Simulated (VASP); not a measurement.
# LiHF2 (C2/m) in VASP: single point with PBEsol

Aim: the single point of LiHF2 with PBEsol.

All numbers are computed with VASP 6.6.1; they aren't measurements. Logs are shortened: lines on timing, memory, paths and dates and some standing lists are left out, and cuts for length are marked.

**1. The cell of the first run**

The structure is monoclinic, space group C2/m (No. 12). Conventional cell: a = 5.095 Å, b = 3.070 Å, c = 4.903 Å, α = 90.00°, β = 121.02°, γ = 90.00°. Li (site symmetry 2/m) has 6 F at 2.00 to 2.04 Å and 2 H at 2.45 Å within 2.6 Å. Within 1.5 Å of H (site symmetry 2/m) lie 2 F at 1.14 Å. F (site symmetry m) has 1 H at 1.14 Å within 1.5 Å.

**2. Single point, PBEsol**

Input file INCAR:

```
SYSTEM = LiHF2
  PREC = Accurate
  ENCUT = 750
  EDIFF = 1E-6
  ISMEAR = 0
  SIGMA = 0.01
  LREAL = .False.
  LASPH = .True.
  NELM = 120
  ALGO = Normal
  ISIF = 2
  LWAVE = .False.
  LCHARG = .True.
  GGA = PS
  LELF = .True.
  LVHAR = .True.
  NBANDS = 17
  GGA_COMPAT = .False.
```

Input file KPOINTS:

```
regular mesh
0
Gamma
  7 7 5
  0 0 0
```

Input file POSCAR:

```
LiHF2
1.0
    2.9741640000      0.0000000000      0.0000000000
    1.3899105472      2.6294106126      0.0000000000
   -2.1644335792     -1.3040988557      4.2015195035
Li H F
1 1 2
Direct
    0.0000000000      0.0000000000      0.0000000000
    0.0000000000      0.0000000000      0.5000000000
    0.2098030000      0.2098030000      0.7507020000
    0.7901970000      0.7901970000      0.2492980000
```

Potentials or basis: VASP PAW PBE potentials, release 64 (Li_sv, H, F).

The run is started by

```
cat potpaw_PBE.64/Li_sv/POTCAR potpaw_PBE.64/H/POTCAR potpaw_PBE.64/F/POTCAR > POTCAR
mpirun -np 1 vasp_std > vasp.out
```

OUTCAR:

```text
SYSTEM = LiHF2
   PREC = Accurate
   ENCUT = 750
   EDIFF = 1E-6
   ISMEAR = 0
   LREAL = .False.
   LASPH = .True.
   NELM = 120
   ISIF = 2
   GGA = PS

 ion  position               nearest neighbor table
   1  0.000  0.000  0.000-   3 2.00   4 2.00   4 2.04   3 2.04   3 2.04   4 2.04
   2  0.000  0.000  0.500-   3 1.14   4 1.14
   3  0.210  0.210  0.751-   2 1.14   1 2.00   1 2.04   1 2.04
   4  0.790  0.790  0.249-   2 1.14   1 2.00   1 2.04   1 2.04

  LATTYP: Found a base centered monoclinic cell.
 ALAT       =     5.0949923281
 B/A-ratio  =     0.6025127628
 C/A-ratio  =     0.9622935000
 COS(beta)  =    -0.5154001613

  Lattice vectors:

 A1 = (   2.9741640000,   0.0000000000,   0.0000000000)
 A2 = (   1.3899105472,   2.6294106126,   0.0000000000)
 A3 = (  -2.1644335792,  -1.3040988557,   4.2015195035)

Analysis of symmetry for initial positions (statically):
=====================================================================
 Subroutine PRICEL returns:
 Original cell was already a primitive cell.

 Routine SETGRP: Setting up the symmetry group for a
 base centered monoclinic supercell.

 Subroutine GETGRP returns: Found  4 space group operations
 (whereof  4 operations were pure point group operations)
 out of a pool of  4 trial point group operations.

The static configuration has the point symmetry C_2h.

Analysis of symmetry for dynamics (positions and initial velocities):
=====================================================================
 Subroutine PRICEL returns:
 Original cell was already a primitive cell.

 Routine SETGRP: Setting up the symmetry group for a
 base centered monoclinic supercell.

 Subroutine GETGRP returns: Found  4 space group operations
 (whereof  4 operations were pure point group operations)
 out of a pool of  4 trial point group operations.

The dynamic configuration has the point symmetry C_2h.

 Subroutine INISYM returns: Found  4 space group operations
 (whereof  4 operations are pure point group operations),
 and found     1 'primitive' translations

----------------------------------------------------------------------------------------

                                     Primitive cell

  volume of cell :      32.8571

  direct lattice vectors                    reciprocal lattice vectors
     2.974164000  0.000000000  0.000000000     0.336228937 -0.177731140  0.118044490
     1.389910547  2.629410613  0.000000000     0.000000000  0.380313366  0.118044490
    -2.164433579 -1.304098856  4.201519504     0.000000000  0.000000000  0.238009130

  length of vectors
     2.974164000  2.974164000  4.902878000     0.398211951  0.398211951  0.238009130

  position of ions in fractional coordinates (direct lattice)
     0.000000000  0.000000000  0.000000000
     0.000000000  0.000000000  0.500000000
     0.209803000  0.209803000  0.750702000
     0.790197000  0.790197000  0.249298000

  ion indices of the primitive-cell ions
   primitive index   ion index
                 1           1
                 2           2
                 3           3
                 4           4

----------------------------------------------------------------------------------------

 KPOINTS: regular mesh

Automatic generation of k-mesh.
 Grid dimensions read from file:
 generate k-points for:    7    7    5

 Generating k-lattice:

  Cartesian coordinates                     Fractional coordinates (reciprocal lattice)
     0.048032705 -0.025390163  0.016863499     0.142857143  0.000000000  0.000000000
     0.000000000  0.054330481  0.016863499     0.000000000  0.142857143  0.000000000
     0.000000000  0.000000000  0.047601826     0.000000000  0.000000000  0.200000000

  Length of vectors
     0.056887422  0.056887422  0.047601826

  Shift w.r.t. Gamma in fractional coordinates (k-lattice)
     0.000000000  0.000000000  0.000000000

 Subroutine IBZKPT returns following result:
 ===========================================

 Found     72 irreducible k-points:

 Following reciprocal coordinates:
            Coordinates               Weight
  0.000000  0.000000  0.000000      1.000000
  0.142857 -0.000000  0.000000      4.000000
  0.285714  0.000000 -0.000000      4.000000
  0.428571 -0.000000 -0.000000      4.000000
  0.142857  0.142857  0.000000      2.000000
  0.285714  0.142857 -0.000000      4.000000
[... 16 lines left out ...]
 -0.142857  0.000000  0.200000      4.000000
  0.142857  0.142857  0.200000      2.000000
 [... further k-points ...]
   k-points           NKPTS =     72   k-points in BZ     NKDIM =     72   number of bands    NBANDS=     17
   number of dos      NEDOS =    301   number of ions     NIONS =      4
   total plane-waves  NPLWV =  37632
   dimension x,y,z NGX =    28 NGY =   28 NGZ =   48
   dimension x,y,z NGXF=    56 NGYF=   56 NGZF=   96
   ions per type =               1   1   2
   NGX,Y,Z   is equivalent  to a cutoff of  15.65, 15.65, 16.28 a.u.
   NGXF,Y,Z  is equivalent  to a cutoff of  31.30, 31.30, 32.55 a.u.
 SYSTEM =  LiHF2
   PREC   = accura    normal or accurate (medium, high low for compatibility)
   ISTART =      0    job   : 0-new  1-cont  2-samecut
   ICHARG =      2    charge: 1-file 2-atom 10-const
   ISPIN  =      1    spin polarized calculation?
   LNONCOLLINEAR =      F non collinear calculations
   LSORBIT =      F    spin-orbit coupling
   LASPH  =      T    aspherical Exc in radial PAW
   ENCUT  =  750.0 eV  55.12 Ry    7.42 a.u.   6.64  6.64 10.95*2*pi/ulx,y,z
   NELM   =    120;   NELMIN=  2; NELMDL= -5     # of ELM steps
   EDIFF  = 0.1E-05   stopping-criterion for ELM
   LREAL  =      F    real-space projection
   EDIFFG = 0.1E-04   stopping-criterion for IOM
   NSW    =      0    number of steps for IOM
   IBRION =     -1    ionic relax: 0-MD 1-quasi-New 2-CG
   NFREE  =      0    steps in history (QN), initial steepest desc. (CG)
   ISIF   =      2    stress and relaxation
   ISYM   =      2    0-nonsym 1-usesym 2-fastsym
   POTIM  = 0.5000    time-step for ionic-motion
   TEBEG  =    0.0;   TEEND  =   0.0 temperature during run
   PSTRESS=    0.0 pullay stress
   NELECT =      18.0000    total number of electrons
   NUPDOWN=      -1.0000    fix difference up-down
   EMIN   =  10.00;   EMAX   =-10.00  energy-range for DOS
   EFERMI =   0.00;   METHOD = LEGACY
   ISMEAR =     0;   SIGMA  =   0.01  broadening in eV -4-tet -1-fermi 0-gaus
   EFERMI_NEDOS =   21; number of points for ismear=-14 and -15
   IALGO  =     38    algorithm
   IMIX   =      4    mixing-type and parameters
     AMIX     =   0.40;   BMIX     =  1.00
     AMIX_MAG =   1.60;   BMIX_MAG =  1.00
  volume/ion in A,a.u.               =       8.21        55.43
  Fermi-wavevector in a.u.,A,eV,Ry     =   1.339540  2.531364 24.413859  1.794368
  Thomas-Fermi vector in A             =   2.467924
   LORBIT       =      0    0 simple, 1 ext, 2 COOP (PROOUT), +10 PAW based schemes
   GGA     = PS    functional components
   LHFCALC =     F    Hartree Fock is set to
   AEXX    =    0.0000 exact exchange contribution
   IVDW    =     0    specifies the selected vdW correction
   LEPSILON=     F    determine dielectric tensor
   LRPA    =     F    only Hartree local field effects (RPA)
 non-spin polarized calculation
 Gauss-broadening in eV      SIGMA  =   0.01
  energy-cutoff  :      750.00
  volume of cell :       32.86
 maximum number of plane-waves:      1549
   NGX = 13   NGY = 13   NGZ = 21

 number of electron      17.9999997 magnetization

 Free energy of the ion-electron system (eV)
  ---------------------------------------------------
  ext. energy  EPLUGINS =         0.00000000
  ---------------------------------------------------
  free energy    TOTEN  =       -18.55655716 eV

  energy without entropy =      -18.55655716  energy(sigma->0) =      -18.55655716

 E-fermi :  -2.7417     XC(G=0):  -9.4465

 val. band max:       -2.8271599519   @ k =   0.1429   0.1429   0.4000
 cond. band min:       5.5249289206   @ k =   0.0000   0.0000   0.0000
 fundamental gap:      8.3520888725
 Fermi energy:        -2.7417074359

 k-point     1 :       0.0000    0.0000    0.0000
  band No.  band energies     occupation
      1     -42.7225      2.00000
      2     -23.7074      2.00000
      3     -22.1582      2.00000
      4      -8.2473      2.00000
      5      -3.1977      2.00000
      6      -3.1625      2.00000
[... 9 lines left out ...]
     16      20.0350      0.00000
     17      22.4658      0.00000

 k-point     2 :       0.1429   -0.0000    0.0000
  band No.  band energies     occupation
      1     -42.7180      2.00000
      2     -23.6371      2.00000
      3     -22.1635      2.00000
      4      -8.1137      2.00000
      5      -3.5390      2.00000
      6      -3.4051      2.00000
[... 9 lines left out ...]
     16      17.8939      0.00000
     17      22.6234      0.00000

 k-point     3 :       0.2857    0.0000   -0.0000
  band No.  band energies     occupation
      1     -42.7079      2.00000
      2     -23.4588      2.00000
      3     -22.1963      2.00000
      4      -7.7504      2.00000
      5      -4.3869      2.00000
      6      -3.8999      2.00000
[... 9 lines left out ...]
     16      16.8854      0.00000
     17      21.8283      0.00000

 k-point     4 :       0.4286   -0.0000   -0.0000
  band No.  band energies     occupation
      1     -42.6997      2.00000
      2     -23.2849      2.00000
      3     -22.2535      2.00000
      4      -7.3513      2.00000
      5      -5.0678      2.00000
      6      -4.2576      2.00000
[... 9 lines left out ...]
     16      16.8041      0.00000
     17      21.7665      0.00000
[... 343 lines left out ...]
      1     -42.7079      2.00000
      2     -23.5227      2.00000
      3     -22.1060      2.00000
      4      -8.1026      2.00000
      5      -4.4146      2.00000
      6      -3.7509      2.00000
[... 9 lines left out ...]
     16      17.0230      0.00000
     17      21.4398      0.00000

 k-point    23 :      -0.1429    0.0000    0.2000
  band No.  band energies     occupation
      1     -42.7180      2.00000
      2     -23.6332      2.00000
      3     -22.1688      2.00000
      4      -8.1436      2.00000
      5      -3.7025      2.00000
      6      -3.2875      2.00000
[... 9 lines left out ...]
     16      17.9377      0.00000
     17      21.6190      0.00000

 k-point    24 :       0.1429    0.1429    0.2000
  band No.  band energies     occupation
      1     -42.7171      2.00000
      2     -23.4462      2.00000
      3     -22.4092      2.00000
      4      -7.3539      2.00000
      5      -4.3894      2.00000
      6      -3.7508      2.00000
[... 9 lines left out ...]
     16      19.5991      0.00000
     17      21.1632      0.00000

 [... further k-points ...]

------------------------ aborting loop because EDIFF is reached ----------------------------------------

  FORCE on cell =-STRESS in cart. coord.  units (eV):
  Direction    XX          YY          ZZ          XY          YZ          ZX
  --------------------------------------------------------------------------------------
  -------------------------------------------------------------------------------------
  Total       -0.1447936     -0.2898457      0.4724583      0.1372036     -0.1727225     -0.2866703
  in kB       -7.0604173    -14.1334348     23.0379796      6.6903108     -8.4222842    -13.9785961
  external PRESSURE =       0.6147092 kB  Pullay stress =       0.0000000 kB

 VOLUME and BASIS-vectors are now :
 -----------------------------------------------------------------------------
  energy-cutoff  :      750.00
  volume of cell :       32.86
      direct lattice vectors                 reciprocal lattice vectors
     2.974164000  0.000000000  0.000000000     0.336228937 -0.177731140  0.118044490
     1.389910547  2.629410613  0.000000000     0.000000000  0.380313366  0.118044490
    -2.164433579 -1.304098856  4.201519504     0.000000000  0.000000000  0.238009130

 POSITION                                       TOTAL-FORCE (eV/Angst)
 -----------------------------------------------------------------------------------
      0.00000      0.00000      0.00000         0.000000      0.000000      0.000000
     -1.08222     -0.65205      2.10076         0.000000      0.000000      0.000000
     -0.70925     -0.42733      3.15409        -0.018740     -0.011291      0.160104
      2.90889      1.75264      1.04743         0.018740      0.011291     -0.160104
 -----------------------------------------------------------------------------------
    total drift:                               -0.000000     -0.000000      0.000000

  FREE ENERGIE OF THE ION-ELECTRON SYSTEM (eV)
  ---------------------------------------------------
  free  energy   TOTEN  =       -18.5565571634 eV

  energy  without entropy=      -18.5565571634  energy(sigma->0) =      -18.55655716
```

It took 80 s on 1 thread of Intel Xeon 8481C, shared host; peak memory 0.21 GiB.

What came out:

| Item | Value |
| --- | --- |
| Free energy | -18.5566 eV |
| Pressure | 0.1 GPa |
| Largest force | 0.162 eV/Å |
| Band gap on the k mesh | 8.35 eV (least direct gap 8.46 eV) |

Forces in eV/Å, atoms in the order of the input:
```
Li   0.000  0.000  0.000
H    0.000  0.000  0.000
F   -0.019 -0.011  0.160
F    0.019  0.011 -0.160
```

Caveat: the PAW data sets were made with another functional, which shifts forces and pressure a little. A k mesh can miss the band edges.
